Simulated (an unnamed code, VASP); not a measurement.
# GaP in VASP and in the unnamed code

```
CELL_PARAMETERS angstrom
3.88110 0.00000 0.00000
-1.94055 3.36113 0.00000
0.00000 0.00000 18.29081
ATOMIC_POSITIONS crystal
Ga 0.33333 0.66667 0.26764
Ga 0.33333 0.66667 0.50139
P 0.66667 0.33333 0.24603
P 0.00000 0.00000 0.47977
```

Alike in both runs: task single point; functional PBE; dispersion D3(BJ); k mesh 9 × 9 × 1; occupations gaussian, width 0.05 eV; no spin polarisation.

|  | VASP | unnamed code |
| --- | --- | --- |
| version | VASP 6.6.1 | unnamed code |
| potentials or method | VASP PAW PBE potentials, release 64 (Ga_d, P), cutoff 400 eV | scalar-relativistic, plane waves, PAW |
| valence electrons in the cell | 36 | 36 |

```csv
,VASP,unnamed code,unnamed code less VASP
gap on the k mesh at the Fermi level (eV),1.04,1.02,-0.015
least direct gap on the mesh (eV),1.23,1.22,-0.008
rms of the force components (eV/Å),0.037,0.036,-0.0010
```

How long it took:

|  | VASP | unnamed code |
| --- | --- | --- |
| wall time | not given | 7 s |
| run on | 1 core | 1 thread |
| processor | Intel Xeon 6975P-C (Granite Rapids) | Arm Neoverse V2 |
| launch command | `mpirun -np 1 vasp_std > vasp.out` | `dft run input.yaml --threads 1 --pin off --max-ram 3072MiB --backend cpu --events-out ev --progress --plain --runs-dir out` |

Each time is that of a single run on a shared host, so it is rough. A time includes anything else that the run computed. The unnamed code was a development build. These times show the scale of the cost.
